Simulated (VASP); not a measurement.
# ReP (Fm-3m) in VASP: settings compared

ReP is run at these levels: PBEsol, r2SCAN; tasks: single point.

All numbers are computed with VASP 6.6.1; they aren't measurements. Logs are shortened: lines on timing, memory, paths and dates and some standing lists are left out, and cuts for length are marked.

## 1. The cell of the first run

It takes space group Fm-3m (No. 225, cubic). The conventional cell has a = 4.892 Å, b = 4.892 Å, c = 4.892 Å, α = 90.00°, β = 90.00°, γ = 90.00°. Within 3.2 Å of Re (site symmetry m-3m) lie 6 P at 2.45 Å. Within 3.2 Å of P (site symmetry m-3m) lie 6 Re at 2.45 Å.

## 2. Single point, PBEsol

INCAR

```
SYSTEM = ReP
  ALGO = Normal
  EDIFF = 1E-6
  ENCUT = 520
  GGA = PS
  ISIF = 2
  ISMEAR = 0
  LASPH = .TRUE.
  LCHARG = .TRUE.
  LELF = .TRUE.
  LREAL = .FALSE.
  LVHAR = .TRUE.
  LWAVE = .FALSE.
  NBANDS = 13
  NELM = 60
  PREC = Accurate
  SIGMA = 0.05
```

KPOINTS

```
k-points
0
G
  12 12 12
  0 0 0
```

POSCAR

```
ReP
1.0
    0.0000000000      2.4458509780      2.4458509780
    2.4458509780      0.0000000000      2.4458509780
    2.4458509780      2.4458509780      0.0000000000
Re P
1 1
Direct
    0.5000000000      0.5000000000      0.5000000000
    0.0000000000      0.0000000000      0.0000000000
```

Potentials or basis: VASP PAW PBE potentials, release 64 (Re, P).

On the command line:

```bash
$ cat potpaw_PBE.64/Re/POTCAR potpaw_PBE.64/P/POTCAR > POTCAR
$ mpirun -np 1 vasp_std > vasp.out
```

OUTCAR:

```text
SYSTEM = ReP
   EDIFF = 1E-6
   ENCUT = 520
   GGA = PS
   ISIF = 2
   ISMEAR = 0
   LASPH = .TRUE.
   LREAL = .FALSE.
   NELM = 60
   PREC = Accurate

 ion  position               nearest neighbor table
   1  0.500  0.500  0.500-   2 2.45   2 2.45   2 2.45   2 2.45   2 2.45   2 2.45
   2  0.000  0.000  0.000-   1 2.45   1 2.45   1 2.45   1 2.45   1 2.45   1 2.45

  LATTYP: Found a face centered cubic cell.
 ALAT       =     4.8917019560

  Lattice vectors:

 A1 = (   0.0000000000,   2.4458509780,   2.4458509780)
 A2 = (   2.4458509780,   0.0000000000,   2.4458509780)
 A3 = (   2.4458509780,   2.4458509780,   0.0000000000)

Analysis of symmetry for initial positions (statically):
=====================================================================
 Subroutine PRICEL returns:
 Original cell was already a primitive cell.

 Routine SETGRP: Setting up the symmetry group for a
 face centered cubic supercell.

 Subroutine GETGRP returns: Found 48 space group operations
 (whereof 48 operations were pure point group operations)
 out of a pool of 48 trial point group operations.

The static configuration has the point symmetry O_h .

Analysis of symmetry for dynamics (positions and initial velocities):
=====================================================================
 Subroutine PRICEL returns:
 Original cell was already a primitive cell.

 Routine SETGRP: Setting up the symmetry group for a
 face centered cubic supercell.

 Subroutine GETGRP returns: Found 48 space group operations
 (whereof 48 operations were pure point group operations)
 out of a pool of 48 trial point group operations.

The dynamic configuration has the point symmetry O_h .

 Subroutine INISYM returns: Found 48 space group operations
 (whereof 48 operations are pure point group operations),
 and found     1 'primitive' translations

----------------------------------------------------------------------------------------

                                     Primitive cell

  volume of cell :      29.2631

  direct lattice vectors                    reciprocal lattice vectors
     0.000000000  2.445850978  2.445850978    -0.204427827  0.204427827  0.204427827
     2.445850978  0.000000000  2.445850978     0.204427827 -0.204427827  0.204427827
     2.445850978  2.445850978  0.000000000     0.204427827  0.204427827 -0.204427827

  length of vectors
     3.458955625  3.458955625  3.458955625     0.354079382  0.354079382  0.354079382

  position of ions in fractional coordinates (direct lattice)
     0.500000000  0.500000000  0.500000000
     0.000000000  0.000000000  0.000000000

  ion indices of the primitive-cell ions
   primitive index   ion index
                 1           1
                 2           2

----------------------------------------------------------------------------------------

 KPOINTS: k-points

Automatic generation of k-mesh.
 Grid dimensions read from file:
 generate k-points for:   12   12   12

 Generating k-lattice:

  Cartesian coordinates                     Fractional coordinates (reciprocal lattice)
    -0.017035652  0.017035652  0.017035652     0.083333333  0.000000000  0.000000000
     0.017035652 -0.017035652  0.017035652     0.000000000  0.083333333  0.000000000
     0.017035652  0.017035652 -0.017035652     0.000000000  0.000000000  0.083333333

  Length of vectors
     0.029506615  0.029506615  0.029506615

  Shift w.r.t. Gamma in fractional coordinates (k-lattice)
     0.000000000  0.000000000  0.000000000

 Subroutine IBZKPT returns following result:
 ===========================================

 Found     72 irreducible k-points:

 Following reciprocal coordinates:
            Coordinates               Weight
  0.000000  0.000000  0.000000      1.000000
  0.083333  0.000000  0.000000      8.000000
  0.166667  0.000000  0.000000      8.000000
  0.250000  0.000000  0.000000      8.000000
  0.333333  0.000000  0.000000      8.000000
  0.416667  0.000000  0.000000      8.000000
[... 16 lines left out ...]
  0.500000  0.166667  0.000000     24.000000
 -0.416667  0.166667  0.000000     24.000000
 [... further k-points ...]
   k-points           NKPTS =     72   k-points in BZ     NKDIM =     72   number of bands    NBANDS=     13
   number of dos      NEDOS =    301   number of ions     NIONS =      2
   total plane-waves  NPLWV =  21952
   dimension x,y,z NGX =    28 NGY =   28 NGZ =   28
   dimension x,y,z NGXF=    56 NGYF=   56 NGZF=   56
   ions per type =               1   1
   NGX,Y,Z   is equivalent  to a cutoff of  13.46, 13.46, 13.46 a.u.
   NGXF,Y,Z  is equivalent  to a cutoff of  26.91, 26.91, 26.91 a.u.
 SYSTEM =  ReP
   PREC   = accura    normal or accurate (medium, high low for compatibility)
   ISTART =      0    job   : 0-new  1-cont  2-samecut
   ICHARG =      2    charge: 1-file 2-atom 10-const
   ISPIN  =      1    spin polarized calculation?
   LNONCOLLINEAR =      F non collinear calculations
   LSORBIT =      F    spin-orbit coupling
   LASPH  =      T    aspherical Exc in radial PAW
   ENCUT  =  520.0 eV  38.22 Ry    6.18 a.u.   6.43  6.43  6.43*2*pi/ulx,y,z
   NELM   =     60;   NELMIN=  2; NELMDL= -5     # of ELM steps
   EDIFF  = 0.1E-05   stopping-criterion for ELM
   LREAL  =      F    real-space projection
   EDIFFG = 0.1E-04   stopping-criterion for IOM
   NSW    =      0    number of steps for IOM
   IBRION =     -1    ionic relax: 0-MD 1-quasi-New 2-CG
   NFREE  =      0    steps in history (QN), initial steepest desc. (CG)
   ISIF   =      2    stress and relaxation
   ISYM   =      2    0-nonsym 1-usesym 2-fastsym
   POTIM  = 0.5000    time-step for ionic-motion
   TEBEG  =    0.0;   TEEND  =   0.0 temperature during run
   PSTRESS=    0.0 pullay stress
   NELECT =      12.0000    total number of electrons
   NUPDOWN=      -1.0000    fix difference up-down
   EMIN   =  10.00;   EMAX   =-10.00  energy-range for DOS
   EFERMI =   0.00;   METHOD = LEGACY
   ISMEAR =     0;   SIGMA  =   0.05  broadening in eV -4-tet -1-fermi 0-gaus
   EFERMI_NEDOS =   21; number of points for ismear=-14 and -15
   IALGO  =     38    algorithm
   IMIX   =      4    mixing-type and parameters
     AMIX     =   0.40;   BMIX     =  1.00
     AMIX_MAG =   1.60;   BMIX_MAG =  1.00
  volume/ion in A,a.u.               =      14.63        98.74
  Fermi-wavevector in a.u.,A,eV,Ry     =   1.216266  2.298410 20.127141  1.479303
  Thomas-Fermi vector in A             =   2.351626
   LORBIT       =      0    0 simple, 1 ext, 2 COOP (PROOUT), +10 PAW based schemes
   GGA     = PS    functional components
   LHFCALC =     F    Hartree Fock is set to
   AEXX    =    0.0000 exact exchange contribution
   IVDW    =     0    specifies the selected vdW correction
   LEPSILON=     F    determine dielectric tensor
   LRPA    =     F    only Hartree local field effects (RPA)
 non-spin polarized calculation
 Gauss-broadening in eV      SIGMA  =   0.05
  energy-cutoff  :      520.00
  volume of cell :       29.26
 maximum number of plane-waves:       817
 NGX is ok and might be reduce to    28

 number of electron      12.0000000 magnetization

 Free energy of the ion-electron system (eV)
  ---------------------------------------------------
  ext. energy  EPLUGINS =         0.00000000
  ---------------------------------------------------
  free energy    TOTEN  =       -17.95207730 eV

  energy without entropy =      -17.94894692  energy(sigma->0) =      -17.95051211

 E-fermi :   9.0802     XC(G=0): -12.5752

 val. band max:        9.0609819424   @ k =   0.5000   0.2500   0.0000
 cond. band min:       9.0939683652   @ k =   0.3333   0.0833   0.0000
 fundamental gap:      0.0329864227
 Fermi energy:         9.0802491615

 k-point     1 :       0.0000    0.0000    0.0000
  band No.  band energies     occupation
      1      -5.6562      2.00000
      2       6.1610      2.00000
      3       6.1610      2.00000
      4       6.1610      2.00000
      5       6.6009      2.00000
      6       6.6009      2.00000
      7       8.8217      2.00000
      8       8.8217      2.00000
      9       8.8217      2.00000
     10      15.2620      0.00000
     11      17.9415      0.00000
     12      22.7383      0.00000
     13      22.7383      0.00000

 k-point     2 :       0.0833    0.0000    0.0000
  band No.  band energies     occupation
      1      -5.5170      2.00000
      2       5.7881      2.00000
      3       5.9684      2.00000
      4       5.9684      2.00000
      5       6.4054      2.00000
      6       6.4054      2.00000
      7       8.7163      2.00000
      8       9.5045      0.00000
      9       9.5045      0.00000
     10      15.7724      0.00000
     11      18.1566      0.00000
     12      21.9519      0.00000
     13      22.3080      0.00000

 k-point     3 :       0.1667    0.0000    0.0000
  band No.  band energies     occupation
      1      -5.1078      2.00000
      2       4.7996      2.00000
      3       5.1684      2.00000
      4       5.1684      2.00000
      5       6.7251      2.00000
      6       6.7251      2.00000
      7       8.5964      2.00000
      8      10.8459      0.00000
      9      10.8459      0.00000
     10      16.7707      0.00000
     11      18.3645      0.00000
     12      21.0618      0.00000
     13      21.1641      0.00000

 k-point     4 :       0.2500    0.0000    0.0000
  band No.  band energies     occupation
      1      -4.4552      2.00000
      2       3.4976      2.00000
      3       4.4296      2.00000
      4       4.4296      2.00000
      5       7.2835      2.00000
      6       7.2835      2.00000
      7       8.6520      2.00000
      8      12.3692      0.00000
      9      12.3692      0.00000
     10      16.1220      0.00000
     11      19.2759      0.00000
     12      19.4176      0.00000
     13      19.4176      0.00000

 k-point     5 :       0.3333    0.0000    0.0000
  band No.  band energies     occupation
      1      -3.6119      2.00000
      2       2.1313      2.00000
      3       3.8749      2.00000
      4       3.8749      2.00000
      5       7.9626      2.00000
      6       7.9626      2.00000
      7       8.9305      1.99998
      8      13.8713      0.00000
      9      13.8713      0.00000
     10      14.4574      0.00000
     11      17.8460      0.00000
     12      17.8460      0.00000
     13      21.0133      0.00000
[... 257 lines left out ...]
 k-point    22 :       0.4167    0.1667    0.0000
  band No.  band energies     occupation
      1      -3.1834      2.00000
      2       1.7964      2.00000
      3       3.6225      2.00000
      4       4.2574      2.00000
      5       7.2206      2.00000
      6       8.6868      2.00000
      7       9.5623      0.00000
      8      12.0124      0.00000
      9      13.7434      0.00000
     10      15.3702      0.00000
     11      16.6675      0.00000
     12      18.5167      0.00000
     13      20.2758      0.00000

 k-point    23 :       0.5000    0.1667    0.0000
  band No.  band energies     occupation
      1      -2.5341      2.00000
      2       1.0760      2.00000
      3       3.3874      2.00000
      4       3.8555      2.00000
      5       7.9024      2.00000
      6       8.9626      1.99912
      7       9.4861      0.00000
      8      12.9179      0.00000
      9      13.0893      0.00000
     10      14.8213      0.00000
     11      17.2425      0.00000
     12      18.4616      0.00000
     13      19.8495      0.00000

 k-point    24 :      -0.4167    0.1667    0.0000
  band No.  band energies     occupation
      1      -2.3591      2.00000
      2       0.8632      2.00000
      3       3.4098      2.00000
      4       3.6487      2.00000
      5       8.5943      2.00000
      6       8.6763      2.00000
      7       9.2631      0.00000
      8      12.6437      0.00000
      9      13.9949      0.00000
     10      14.1965      0.00000
     11      17.7947      0.00000
     12      18.3488      0.00000
     13      20.0304      0.00000

 [... further k-points ...]

------------------------ aborting loop because EDIFF is reached ----------------------------------------

  FORCE on cell =-STRESS in cart. coord.  units (eV):
  Direction    XX          YY          ZZ          XY          YZ          ZX
  --------------------------------------------------------------------------------------
  -------------------------------------------------------------------------------------
  Total       -0.3572339     -0.3572339     -0.3572339      0.0000000      0.0000000      0.0000000
  in kB      -19.5588458    -19.5588458    -19.5588458      0.0000000      0.0000000      0.0000000
  external PRESSURE =     -19.5588458 kB  Pullay stress =       0.0000000 kB

 VOLUME and BASIS-vectors are now :
 -----------------------------------------------------------------------------
  energy-cutoff  :      520.00
  volume of cell :       29.26
      direct lattice vectors                 reciprocal lattice vectors
     0.000000000  2.445850978  2.445850978    -0.204427827  0.204427827  0.204427827
     2.445850978  0.000000000  2.445850978     0.204427827 -0.204427827  0.204427827
     2.445850978  2.445850978  0.000000000     0.204427827  0.204427827 -0.204427827

 POSITION                                       TOTAL-FORCE (eV/Angst)
 -----------------------------------------------------------------------------------
      2.44585      2.44585      2.44585         0.000000      0.000000      0.000000
      0.00000      0.00000      0.00000         0.000000      0.000000      0.000000
 -----------------------------------------------------------------------------------
    total drift:                                0.000000      0.000000      0.000000

  FREE ENERGIE OF THE ION-ELECTRON SYSTEM (eV)
  ---------------------------------------------------
  free  energy   TOTEN  =       -17.9520772971 eV

  energy  without entropy=      -17.9489469230  energy(sigma->0) =      -17.95051211
```

It took 14 s on 1 thread of Intel Xeon 6975P-C (Granite Rapids), shared host; peak memory 0.17 GiB.

Results:

```yaml
Free_energy: -17.9521 eV
Pressure: -2.0 GPa
Band_gap_on_the_k_mesh: zero (bands 6 and 7 overlap by 0.79 eV)
```

Caveat: the PAW data sets were made with another functional, which shifts forces and pressure a little; spin-orbit coupling is left out, which moves the levels of the heavy elements.

(Part 1 of 2 ends here.)

The gap in the log of VASP goes by the Fermi energy; the results here count the filled bands.